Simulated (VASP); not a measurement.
# RbBr (Pm-3m) in VASP: elastic constants with PBEsol

Aim: the elastic constants of RbBr with PBEsol.

Everything below comes from runs of VASP 6.6.1. Logs are shortened: lines on timing, memory, paths and dates and some standing lists are left out, and cuts for length are marked.

### 1 The cell of the first run

The structure is cubic, space group Pm-3m (No. 221). Conventional cell: a = 3.991 Å, b = 3.991 Å, c = 3.991 Å, α = 90.00°, β = 90.00°, γ = 90.00°. Within 4.5 Å of Rb (site symmetry m-3m) lie 8 Br at 3.46 Å and 6 Rb at 3.99 Å. Br (site symmetry m-3m) has 8 Rb at 3.46 Å and 6 Br at 3.99 Å within 4.5 Å.

### 2 Elastic constants, PBEsol

INCAR

```
  ALGO = Normal
  EDIFF = 1E-8
  ENCUT = 600
  GGA = PS
  IBRION = 6
  ISIF = 3
  ISMEAR = 0
  LASPH = T
  LCHARG = F
  LREAL = F
  LWAVE = F
  NBANDS = 15
  NELM = 60
  NFREE = 2
  NSW = 1
  POTIM = 0.015
  PREC = Accurate
  SIGMA = 0.01
```

KPOINTS

```
k-points
0
Gamma
  6 6 6
```

POSCAR

```
RbBr
1.0
    3.9911000000      0.0000000000      0.0000000000
    0.0000000000      3.9911000000      0.0000000000
    0.0000000000      0.0000000000      3.9911000000
Rb Br
1 1
Direct
    0.0000000000      0.0000000000      0.0000000000
    0.5000000000      0.5000000000      0.5000000000
```

Potentials or basis: VASP PAW PBE potentials, release 64 (Rb_sv, Br).

Run with:

```bash
$ cat potpaw_PBE.64/Rb_sv/POTCAR potpaw_PBE.64/Br/POTCAR > POTCAR
$ mpirun -np 1 vasp_std > vasp.out
```

OUTCAR:

```text
EDIFF = 1E-8
   ENCUT = 600
   GGA = PS
   IBRION = 6
   ISIF = 3
   ISMEAR = 0
   LASPH = T
   LREAL = F
   NELM = 60
   NFREE = 2
   NSW = 1
   POTIM = 0.015
   PREC = Accurate

 ion  position               nearest neighbor table
   1  0.000  0.000  0.000-   2 3.46   2 3.46   2 3.46   2 3.46   2 3.46   2 3.46   2 3.46   2 3.46

   2  0.500  0.500  0.500-   1 3.46   1 3.46   1 3.46   1 3.46   1 3.46   1 3.46   1 3.46   1 3.46

  LATTYP: Found a simple cubic cell.
 ALAT       =     3.9911000000

  Lattice vectors:

 A1 = (   3.9911000000,   0.0000000000,   0.0000000000)
 A2 = (   0.0000000000,   3.9911000000,   0.0000000000)
 A3 = (   0.0000000000,   0.0000000000,   3.9911000000)

Analysis of symmetry for initial positions (statically):
=====================================================================
 Subroutine PRICEL returns:
 Original cell was already a primitive cell.

 Routine SETGRP: Setting up the symmetry group for a
 simple cubic supercell.

 Subroutine GETGRP returns: Found 48 space group operations
 (whereof 48 operations were pure point group operations)
 out of a pool of 48 trial point group operations.

The static configuration has the point symmetry O_h .

Analysis of symmetry for dynamics (positions and initial velocities):
=====================================================================
 Subroutine PRICEL returns:
 Original cell was already a primitive cell.

 Routine SETGRP: Setting up the symmetry group for a
 simple cubic supercell.

 Subroutine GETGRP returns: Found 48 space group operations
 (whereof 48 operations were pure point group operations)
 out of a pool of 48 trial point group operations.

The dynamic configuration has the point symmetry O_h .

 Subroutine INISYM returns: Found 48 space group operations
 (whereof 48 operations are pure point group operations),
 and found     1 'primitive' translations

----------------------------------------------------------------------------------------

                                     Primitive cell

  volume of cell :      63.5737

  direct lattice vectors                    reciprocal lattice vectors
     3.991100000  0.000000000  0.000000000     0.250557490  0.000000000  0.000000000
     0.000000000  3.991100000  0.000000000     0.000000000  0.250557490  0.000000000
     0.000000000  0.000000000  3.991100000     0.000000000  0.000000000  0.250557490

  length of vectors
     3.991100000  3.991100000  3.991100000     0.250557490  0.250557490  0.250557490

  position of ions in fractional coordinates (direct lattice)
     0.000000000  0.000000000  0.000000000
     0.500000000  0.500000000  0.500000000

  ion indices of the primitive-cell ions
   primitive index   ion index
                 1           1
                 2           2

----------------------------------------------------------------------------------------

 KPOINTS: k-points

Automatic generation of k-mesh.
 Grid dimensions read from file:
 generate k-points for:    6    6    6

 Generating k-lattice:

  Cartesian coordinates                     Fractional coordinates (reciprocal lattice)
     0.041759582  0.000000000  0.000000000     0.166666667  0.000000000  0.000000000
     0.000000000  0.041759582  0.000000000     0.000000000  0.166666667  0.000000000
     0.000000000  0.000000000  0.041759582     0.000000000  0.000000000  0.166666667

  Length of vectors
     0.041759582  0.041759582  0.041759582

  Shift w.r.t. Gamma in fractional coordinates (k-lattice)
     0.000000000  0.000000000  0.000000000

[... 217 lines left out ...]
      8      -0.2725      2.00000
      9       4.1367      0.00000
     10       5.0730      0.00000
     11       5.1428      0.00000
     12       9.9219      0.00000
     13      10.0738      0.00000
     14      10.0738      0.00000
[... 401 lines left out ...]
      2     -13.0336      2.00000
      3      -9.2118      2.00000
      4      -8.9623      2.00000
      5      -8.9623      2.00000
      6      -2.2760      2.00000
      7      -0.4963      2.00000
      8      -0.4963      2.00000
      9       6.6231      0.00000
     10       7.3364      0.00000
     11       8.0630      0.00000
     12       8.3704      0.00000
     13       9.9666      0.00000
     14       9.9666      0.00000
     15      10.9072      0.00000

 [... further k-points ...]

[... ionic steps 4 to 14 ...]

--------------------------------------- Ionic step       15  -------------------------------------------

 number of electron      15.9999997 magnetization

------------------------ aborting loop because EDIFF is reached ----------------------------------------
[... 67 lines left out ...]
--------------------------------------- Ionic step       17  -------------------------------------------

 number of electron      15.9999998 magnetization

 Free energy of the ion-electron system (eV)
  ---------------------------------------------------
  ext. energy  EPLUGINS =         0.00000000
  ---------------------------------------------------
  free energy    TOTEN  =        -6.28512992 eV

  energy without entropy =       -6.28512992  energy(sigma->0) =       -6.28512992

 E-fermi :  -0.2126     XC(G=0):  -8.5642

 val. band max:       -0.2595150695   @ k =   0.0000   0.5000   0.5000
 cond. band min:       3.9962002791   @ k =   0.0000   0.0000   0.0000
 fundamental gap:      4.2557153486
 Fermi energy:        -0.2126472242

 k-point     1 :       0.0000    0.0000    0.0000
  band No.  band energies     occupation
      1     -25.1643      2.00000
      2     -13.0792      2.00000
      3      -9.1386      2.00000
      4      -9.1386      2.00000
      5      -9.1386      2.00000
      6      -0.4162      2.00000
      7      -0.4161      2.00000
      8      -0.4161      2.00000
      9       3.9962      0.00000
     10       5.0501      0.00000
     11       5.0508      0.00000
     12       9.9008      0.00000
     13       9.9013      0.00000
     14       9.9013      0.00000
[... 401 lines left out ...]
      2     -13.0682      2.00000
      3      -9.2515      2.00000
      4      -9.1208      2.00000
      5      -9.1042      2.00000
      6      -1.1597      2.00000
      7      -0.7642      2.00000
      8      -0.4549      2.00000
      9       5.2323      0.00000
     10       5.7039      0.00000
     11       6.1966      0.00000
     12       9.1321      0.00000
     13       9.4024      0.00000
     14      10.5941      0.00000
     15      11.6770      0.00000

 [... further k-points ...]

------------------------ aborting loop because EDIFF is reached ----------------------------------------

  FORCE on cell =-STRESS in cart. coord.  units (eV):
  Direction    XX          YY          ZZ          XY          YZ          ZX
  --------------------------------------------------------------------------------------
  -------------------------------------------------------------------------------------
  Total        0.5091610      0.5095119      0.5095119      0.0000000     -0.0000000     -0.0000000
  in kB       12.8318082     12.8406514     12.8406514      0.0000000     -0.0000000     -0.0000000
  external PRESSURE =      12.8377036 kB  Pullay stress =       0.0000000 kB
[... 17 lines left out ...]
  FREE ENERGIE OF THE ION-ELECTRON SYSTEM (eV)
  ---------------------------------------------------
  free  energy   TOTEN  =        -6.2851299158 eV

  energy  without entropy=       -6.2851299158  energy(sigma->0) =       -6.28512992

 INTERNAL STRAIN TENSORS FROM STRAINED CELLS
 ============================================

 INTERNAL STRAIN TENSOR FOR ION    1 for displacements in x,y,z  (eV/Angst):
          X           Y           Z          XY          YZ          ZX
  --------------------------------------------------------------------------------
  x     0.00000     0.00000     0.00000     0.00000     0.00000     0.00000
  y     0.00000     0.00000     0.00000     0.00000     0.00000     0.00000
  z     0.00000     0.00000     0.00000     0.00000     0.00000     0.00000

 INTERNAL STRAIN TENSORS FROM DISPLACED ATOMS
 ============================================

 INTERNAL STRAIN TENSOR FOR ION    1 for displacements in x,y,z  (eV/Angst):
          X           Y           Z          XY          YZ          ZX
  --------------------------------------------------------------------------------
  x     0.00000     0.00000     0.00000     0.00000     0.00000     0.00000
  y     0.00000     0.00000     0.00000     0.00000     0.00000     0.00000
  z     0.00000     0.00000     0.00000     0.00000     0.00000     0.00000

 INTERNAL STRAIN TENSOR FOR ION    2 for displacements in x,y,z  (eV/Angst):
          X           Y           Z          XY          YZ          ZX
  --------------------------------------------------------------------------------
  x     0.00000     0.00000     0.00000     0.00000     0.00000     0.00000
  y     0.00000     0.00000     0.00000     0.00000     0.00000     0.00000
  z     0.00000     0.00000     0.00000     0.00000     0.00000     0.00000

 Eigenvectors and eigenvalues of the dynamical matrix
 ----------------------------------------------------

   1 f  =    2.688808 THz    16.894277 2PiTHz   89.688973 cm-1    11.120010 meV
             X         Y         Z           dx          dy          dz
      0.000000  0.000000  0.000000    -0.132714    0.683800    0.000000
      1.995550  1.995550  1.995550     0.136704   -0.704356    0.000000
[... 21 lines left out ...]
   6 f/i=    0.005428 THz     0.034105 2PiTHz    0.181059 cm-1     0.022448 meV
             X         Y         Z           dx          dy          dz
      0.000000  0.000000  0.000000     0.717493   -0.002964   -0.000589
      1.995550  1.995550  1.995550     0.696553   -0.002877   -0.000572

--------------------------------------------------------------------------------------------------------

 ELASTIC MODULI CONTR FROM IONIC RELAXATION (kBar)
 Direction    XX          YY          ZZ          XY          YZ          ZX
 --------------------------------------------------------------------------------
 XX           0.0000      0.0000      0.0000      0.0000      0.0000      0.0000
 YY           0.0000      0.0000      0.0000      0.0000      0.0000      0.0000
 ZZ           0.0000      0.0000      0.0000      0.0000      0.0000      0.0000
 XY           0.0000      0.0000      0.0000      0.0000      0.0000      0.0000
 YZ           0.0000      0.0000      0.0000      0.0000      0.0000      0.0000
 ZX           0.0000      0.0000      0.0000      0.0000      0.0000      0.0000
 --------------------------------------------------------------------------------

 TOTAL ELASTIC MODULI (kBar)
 Direction    XX          YY          ZZ          XY          YZ          ZX
 --------------------------------------------------------------------------------
 XX         436.0582    112.7852    112.7852     -0.0000     -0.0000      0.0000
 YY         112.7852    436.0582    112.7852     -0.0000      0.0000      0.0000
 ZZ         112.7852    112.7852    436.0582      0.0000     -0.0000      0.0000
 XY          -0.0000     -0.0000      0.0000    112.6277      0.0000      0.0000
 YZ          -0.0000      0.0000     -0.0000      0.0000    112.6277      0.0000
 ZX           0.0000      0.0000      0.0000      0.0000      0.0000    112.6277
 --------------------------------------------------------------------------------
```

Run time: 6.3 min. Hardware: 1 thread of Intel Xeon Platinum 8259CL at 2.50GHz (Skylake/Cascade Lake), shared host; peak memory 0.3 GiB.

What came out:

* Elastic constants C11, C12, C44: 45, 13, 11 GPa
* Voigt bulk modulus: 23 GPa
* Highest phonon frequency at Γ, LO-TO splitting left out: 90 cm⁻¹

Phonon frequencies in cm⁻¹ (negative: imaginary):
```tsv
q point	frequencies
(0.000, 0.000, 0.000)	0 0 0 90 90 90
```

Elastic tensor in Voigt notation (GPa, in the Cartesian axes of the cell as first typed):
```
45 13 13  0  0  0
13 45 13  0  0  0
13 13 45  0  0  0
 0  0  0 11  0  0
 0  0  0  0 11  0
 0  0  0  0  0 11
```

Clamped-ion elastic tensor (GPa):
```
45 13 13  0  0  0
13 45 13  0  0  0
13 13 45  0  0  0
 0  0  0 11  0  0
 0  0  0  0 11  0
 0  0  0  0  0 11
```

On the elastic constants: the cell is under a pressure of 1.3 GPa, the mean of the first three numbers on OUTCAR's first "in kB" line. That line isn't among those quoted here. By the convention of its IBRION = 6 tables, VASP leaves the pressure out of the nine constants of the upper-left block (C11, C12, …, C33). The slopes of stress against strain, which give the moduli and decide stability, include it. So 1.3 GPa was added to those nine, and the others, such as C44, are unchanged. That makes C11 45 GPa in place of 44, and the Voigt bulk modulus 23 GPa in place of 22. The table in the OUTCAR excerpt is as VASP printed it.

Caveat: the cell is under stress, which shifts elastic constants; the PAW data sets were made with another functional, which shifts forces and pressure a little.
